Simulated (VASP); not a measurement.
AlH3: single point with PBE

Crystal: AlH3.

```xyz
8
Lattice="2.2374 3.9208 0.1540 -2.1254 3.8561 -0.0055 0.1037 -2.5165 3.9160" Properties=species:S:1:pos:R:3 pbc="T T T"
Al    0.1717   -2.4416    3.8781
Al    0.1768    2.5903    2.0697
H     0.4521    4.0060    3.0073
H    -1.4194    2.5921    2.4987
H     0.9229    1.4867    3.1779
H    -0.4570    1.3418    0.9536
H     1.8327    2.5759    1.2031
H    -0.7149    3.7843    0.9169
```

- Program: VASP 6.6.1
- Task: single point
- Functional: PBE
- Potentials or basis: VASP PAW PBE potentials, release 64 (Al, H)
- Cutoff: 520 eV
- k mesh: 4 × 4 × 4
- Occupations: gaussian, width 0.1 eV
- Spin: no spin polarisation

```yaml
Pressure: -0.6 GPa
Largest_force: 1.412 eV/Å
Band_gap_on_the_k_mesh: 1.89 eV, indirect (least direct gap 2.48 eV)
```

Forces on the atoms (eV/Å):
```
Al  -0.185 -0.069  0.089
Al   0.784  0.211 -0.914
H    0.573 -0.360 -0.377
H   -0.231 -0.612  1.252
H   -0.358  0.279 -0.246
H    0.070  0.176  0.097
H   -1.250  0.582  0.013
H    0.597 -0.207  0.086
```

Stress tensor (GPa, compression positive):
```
 2.11  0.16 -1.69
 0.16 -3.30  2.10
-1.69  2.10 -0.62
```

Levels at points of the mesh, in eV from the valence-band top:
| k point | band 3 | band 4 | band 5 | band 6 | band 7 | band 8 | band 9 | band 10 |
| --- | --- | --- | --- | --- | --- | --- | --- | --- |
| (0.00, 0.00, 0.00) | -1.98 | -1.87 | -0.92 | -0.59 | 1.89 | 4.67 | 5.16 | 5.54 |
| (0.50, 0.00, 0.00) | -2.37 | -2.16 | -1.44 | -1.03 | 3.06 | 3.49 | 5.96 | 7.00 |
| (0.00, 0.50, 0.00) | -2.87 | -2.56 | -1.69 | -1.28 | 2.70 | 3.46 | 6.19 | 7.66 |
| (0.50, 0.50, 0.00) | -4.27 | -3.23 | -2.43 | -1.40 | 5.52 | 5.87 | 7.30 | 7.64 |
| (0.00, 0.00, 0.50) | -2.27 | -1.86 | -1.42 | -0.68 | 3.86 | 4.50 | 6.60 | 6.95 |
| (0.50, 0.00, 0.50) | -4.26 | -3.69 | -3.56 | -0.17 | 4.14 | 6.28 | 7.06 | 7.62 |
| (0.00, 0.50, 0.50) | -4.22 | -3.64 | -3.19 | 0.00 | 4.59 | 6.50 | 6.75 | 8.00 |
| (0.50, 0.50, 0.50) | -2.52 | -2.35 | -1.52 | -1.27 | 2.75 | 3.79 | 6.68 | 7.36 |

Wall time 14 s on 1 thread of Intel(R) Xeon(R) 6975P-C (Granite Rapids) (shared host), peak memory 0.2 GiB.

Caveat: the k points lie up to 0.44 Å⁻¹ apart; forces of over 1 eV/Å act on the atoms, so gaps and moduli don't describe the material at rest. A k mesh can miss the band edges.
